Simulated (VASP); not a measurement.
# AlN in VASP: notebook, part 2 of 2

VASP 6.6.1. Earlier steps stand in the parts before.

### Step 3. Single point, PBE

This run uses another cell than the first one.

Contents of INCAR:

```
SYSTEM = AlN
ALGO     = Normal         ! electronic algorithm
DIPOL    = 0.5 0.5 0.500
EDIFF    = 1E-6           ! SCF threshold, eV
ENCUT    = 520            ! plane-wave cutoff, eV
GGA      = PE             ! functional
GGA_COMPAT= .False.      
IDIPOL   = 3            
ISIF     = 2              ! what is computed and relaxed
ISMEAR   = 0              ! smearing method
LASPH    = .True.         ! aspherical terms in the spheres
LCHARG   = .True.         ! write CHGCAR
LDIPOL   = .True.       
LELF     = .True.         ! ELF
LREAL    = .False.        ! projectors in reciprocal space
LVACPOTAV= .True.       
LVHAR    = .True.       
LWAVE    = .False.        ! write WAVECAR
NBANDS   = 11             ! bands
NELM     = 120            ! most SCF steps
NELMDL   = -8           
PREC     = Accurate       ! precision mode
SIGMA    = 0.02           ! smearing width, eV
```

Contents of KPOINTS:

```
k-points
0
Gamma
  9 9 1
  0 0 0
```

Contents of POSCAR:

```
AlN
1.0
    3.0320000000      0.0000000000      0.0000000000
   -1.5160000000      2.6257890243      0.0000000000
    0.0000000000      0.0000000000     28.0000000000
Al N
1 1
Direct
    0.3333333333      0.6666666667      0.5153035714
    0.6666666667      0.3333333333      0.4846964286
```

Potentials or basis: VASP PAW PBE potentials, release 64 (Al, N).

Started as:

```
$ cat potpaw_PBE.64/Al/POTCAR potpaw_PBE.64/N/POTCAR > POTCAR
$ mpirun -np 1 vasp_std > vasp.out
```

OUTCAR:

```text
SYSTEM = AlN
   EDIFF = 1E-6
   ENCUT = 520
   GGA = PE
   ISIF = 2
   ISMEAR = 0
   LASPH = .True.
   LREAL = .False.
   NELM = 120
   NELMDL = -8
   PREC = Accurate

 ion  position               nearest neighbor table
   1  0.333  0.667  0.515-   2 1.95   2 1.95   2 1.95
   2  0.667  0.333  0.485-   1 1.95   1 1.95   1 1.95

  LATTYP: Found a hexagonal cell.
 ALAT       =     3.0320000000
 C/A-ratio  =     9.2348284960

  Lattice vectors:

 A1 = (   3.0320000000,   0.0000000000,   0.0000000000)
 A2 = (  -1.5160000000,   2.6257890243,   0.0000000000)
 A3 = (   0.0000000000,   0.0000000000,  28.0000000000)

Analysis of symmetry for initial positions (statically):
=====================================================================
 Subroutine PRICEL returns:
 Original cell was already a primitive cell.

 Routine SETGRP: Setting up the symmetry group for a
 hexagonal supercell.

 Subroutine GETGRP returns: Found  6 space group operations
 (whereof  6 operations were pure point group operations)
 out of a pool of 24 trial point group operations.

The static configuration has the point symmetry C_3v.
[... 162 lines left out ...]
      3      -3.8985      1.94302
      4      -3.8721      1.02850
      5      -3.8721      1.02848
      6      -1.1599      0.00000
      7      -0.5225      0.00000
      8       0.4232      0.00000
      9       1.6505      0.00000
     10       2.7856      0.00000
     11       3.1474      0.00000
[... 141 lines left out ...]
 k-point    12 :       0.3333    0.3333    0.0000
  band No.  band energies     occupation
      1     -16.2442      2.00000
      2      -7.5929      2.00000
      3      -7.3917      2.00000
      4      -5.0593      2.00000
      5      -1.4058      0.00000
      6      -0.2839      0.00000
      7       1.7946      0.00000
      8       5.5715      0.00000
      9       5.7304      0.00000
     10       6.0363      0.00000
     11       6.5775      0.00000

------------------------ aborting loop because EDIFF is reached ----------------------------------------

  FORCE on cell =-STRESS in cart. coord.  units (eV):
  Direction    XX          YY          ZZ          XY          YZ          ZX
  --------------------------------------------------------------------------------------
  -------------------------------------------------------------------------------------
  Total        0.0185868      0.0185868     -4.3758246      0.0000000      0.0000000     -0.0000000
  in kB        0.1335885      0.1335885    -31.4502015      0.0000000      0.0000000     -0.0000000
  external PRESSURE =     -10.3943415 kB  Pullay stress =       0.0000000 kB

 VOLUME and BASIS-vectors are now :
 -----------------------------------------------------------------------------
  energy-cutoff  :      520.00
  volume of cell :      222.92
      direct lattice vectors                 reciprocal lattice vectors
     3.032000000  0.000000000  0.000000000     0.329815303  0.190418954  0.000000000
    -1.516000000  2.625789024  0.000000000     0.000000000  0.380837908  0.000000000
     0.000000000  0.000000000 28.000000000     0.000000000  0.000000000  0.035714286

 POSITION                                       TOTAL-FORCE (eV/Angst)
 -----------------------------------------------------------------------------------
     -0.00000      1.75053     14.42850        -0.000000      0.000000     -5.108797
      1.51600      0.87526     13.57150         0.000000     -0.000000      5.108797
 -----------------------------------------------------------------------------------
    total drift:                               -0.000000      0.000000     -0.000009

  FREE ENERGIE OF THE ION-ELECTRON SYSTEM (eV)
  ---------------------------------------------------
  free  energy   TOTEN  =       -11.7109711688 eV

  energy  without entropy=      -11.7106699718  energy(sigma->0) =      -11.71082057

 vacuum level on the upper side and lower side of the slab        -0.956         3.231
```

stdout:

```text
POSCAR found type information on POSCAR AlN
 POSCAR found :  2 types and       2 ions
 scaLAPACK will be used
 LDA part: xc-table for (Slater+PW92), standard interpolation
 POSCAR, INCAR and KPOINTS ok, starting setup
 FFT: planning ... GRIDC
 FFT: planning ... GRID_SOFT
 FFT: planning ... GRID
 WAVECAR not read
 entering main loop
 -----------------------------------------------------------------------------
|                                                                             |
|           W    W    AA    RRRRR   N    N  II  N    N   GGGG   !!!           |
|           W    W   A  A   R    R  NN   N  II  NN   N  G    G  !!!           |
|           W    W  A    A  R    R  N N  N  II  N N  N  G       !!!           |
|           W WW W  AAAAAA  RRRRR   N  N N  II  N  N N  G  GGG   !            |
|           WW  WW  A    A  R   R   N   NN  II  N   NN  G    G                |
|           W    W  A    A  R    R  N    N  II  N    N   GGGG   !!!           |
|                                                                             |
|     Did not find any points to average over, which means that no vacuum     |
|     field-free region was found. Please increase the size of  your cell     |
|     in the dimension of the dipole correction to obtain accurate            |
|     workfunction values.                                                    |
|                                                                             |
 -----------------------------------------------------------------------------
```

Wall time 65 s (1 thread of Intel Xeon 8481C, shared host); peak memory 0.33 GiB.

What came out:

| Property | Result |
| --- | --- |
| Free energy | -11.7110 eV |
| Largest force | 5.109 eV/Å |
| Band gap on the k mesh | zero (filled and empty bands touch) |

Forces in eV/Å, atoms in the order of the input:
```
Al   0.000  0.000 -5.109
N    0.000  0.000  5.109
```

Levels at points of the mesh, in eV from the Fermi level:
| k point | band 1 | band 2 | band 3 | band 4 | band 5 | band 6 | band 7 | band 8 | band 9 |
| --- | --- | --- | --- | --- | --- | --- | --- | --- | --- |
| (0.00, 0.00, 0.00) | -14.11 | -4.64 | -0.03 | 0.00 | 0.00 | 2.71 | 3.35 | 4.29 | 5.52 |

### Step 4. Single point, PBE

This run uses another cell than the first one.

Contents of INCAR:

```
  ALGO = Normal
  DIPOL = 0.5 0.5 0.500
  EDIFF = 1E-6
  ENCUT = 520
  GGA = PE
  GGA_COMPAT = False
  IDIPOL = 3
  ISIF = 2
  ISMEAR = 0
  LASPH = True
  LCHARG = False
  LDIPOL = True
  LREAL = False
  LWAVE = False
  NBANDS = 11
  NELM = 120
  NELMDL = -8
  PREC = Accurate
  SIGMA = 0.02
```

Contents of KPOINTS:

```
k-points
0
Gamma
  9 9 1
```

Contents of POSCAR:

```
AlN
1.0
    2.9310000000      0.0000000000      0.0000000000
   -1.4655000000      2.5383204585      0.0000000000
    0.0000000000      0.0000000000     28.0000000000
Al N
1 1
Direct
    0.3333333333      0.6666666667      0.5051071429
    0.6666666667      0.3333333333      0.4948928571
```

Potentials or basis: VASP PAW PBE potentials, release 64 (Al, N).

Started as:

```
$ cat potpaw_PBE.64/Al/POTCAR potpaw_PBE.64/N/POTCAR > POTCAR
$ mpirun -np 1 vasp_std > vasp.out
```

OUTCAR:

```text
EDIFF = 1E-6
   ENCUT = 520
   GGA = PE
   ISIF = 2
   ISMEAR = 0
   LASPH = True
   LREAL = False
   NELM = 120
   NELMDL = -8
   PREC = Accurate

 ion  position               nearest neighbor table
   1  0.333  0.667  0.505-   2 1.72   2 1.72   2 1.72
   2  0.667  0.333  0.495-   1 1.72   1 1.72   1 1.72

  LATTYP: Found a hexagonal cell.
 ALAT       =     2.9310000000
 C/A-ratio  =     9.5530535653

  Lattice vectors:

[... 345 lines left out ...]
 vacuum level on the upper side and lower side of the slab       (xc-potential included)        -1.151         1.131

  FORCE on cell =-STRESS in cart. coord.  units (eV):
  Direction    XX          YY          ZZ          XY          YZ          ZX
  --------------------------------------------------------------------------------------
  -------------------------------------------------------------------------------------
  Total        7.3691912      7.3691912     -0.3072996      0.0000000      0.0000000      0.0000000
  in kB       56.6774248     56.6774248     -2.3634820      0.0000000      0.0000000      0.0000000
  external PRESSURE =      36.9971225 kB  Pullay stress =       0.0000000 kB

 VOLUME and BASIS-vectors are now :
 -----------------------------------------------------------------------------
  energy-cutoff  :      520.00
  volume of cell :      208.31
      direct lattice vectors                 reciprocal lattice vectors
     2.931000000  0.000000000  0.000000000     0.341180484  0.196980645  0.000000000
    -1.465500000  2.538320458  0.000000000     0.000000000  0.393961289  0.000000000
     0.000000000  0.000000000 28.000000000     0.000000000  0.000000000  0.035714286

 POSITION                                       TOTAL-FORCE (eV/Angst)
 -----------------------------------------------------------------------------------
     -0.00000      1.69221     14.14300        -0.000000     -0.000000     -1.044173
      1.46550      0.84611     13.85700         0.000000      0.000000      1.044173
 -----------------------------------------------------------------------------------
    total drift:                               -0.000000      0.000000      0.000023

  FREE ENERGIE OF THE ION-ELECTRON SYSTEM (eV)
  ---------------------------------------------------
  free  energy   TOTEN  =       -13.2060459534 eV

  energy  without entropy=      -13.2060459534  energy(sigma->0) =      -13.20604595

 vacuum level on the upper side and lower side of the slab        -0.068         2.260
```

Run time: 66 s. Hardware: 1 thread of Intel Xeon 8481C, shared host; peak memory 0.33 GiB.

What came out:

| Quantity | Value |
| --- | --- |
| Free energy | -13.2060 eV |
| Largest force | 1.044 eV/Å |
| Band gap on the k mesh | 2.46 eV (least direct gap 2.70 eV) |

Forces on the atoms (eV/Å):
```
Al   0.000  0.000 -1.044
N    0.000  0.000  1.044
```

Levels at points of the mesh, in eV from the valence-band top:
| k point | band 1 | band 2 | band 3 | band 4 | band 5 | band 6 | band 7 | band 8 |
| --- | --- | --- | --- | --- | --- | --- | --- | --- |
| (0.00, 0.00, 0.00) | -14.14 | -2.81 | -0.25 | -0.25 | 2.46 | 4.41 | 4.89 | 5.76 |

### Step 5. The runs side by side

| cell | gap on the mesh (eV) | largest force (eV/Å) |
| --- | --- | --- |
| a = 3.132, b = 3.132, c = 28.000 Å, angles 90.0, 90.0, 120.0°, 2 atoms, atomic positions A | 0.23 | 5.33 |
| a = 3.032, b = 3.032, c = 28.000 Å, angles 90.0, 90.0, 120.0°, 2 atoms, atomic positions A | none | 5.11 |
| a = 2.931, b = 2.931, c = 28.000 Å, angles 90.0, 90.0, 120.0°, 2 atoms, atomic positions B | 2.46 | 1.04 |

Alike in all rows: task single point; level PBE; potentials or basis VASP PAW PBE potentials, release 64 (Al, N); no spin polarisation; k mesh 9 × 9 × 1; cutoff (eV) 520; smearing gaussian 0.02 eV.

Caveats: semilocal functionals underestimate gaps, and a narrow one can read as zero (at least some runs).

Total energies depend on the potentials used, so only differences within one code and one set of settings carry meaning.
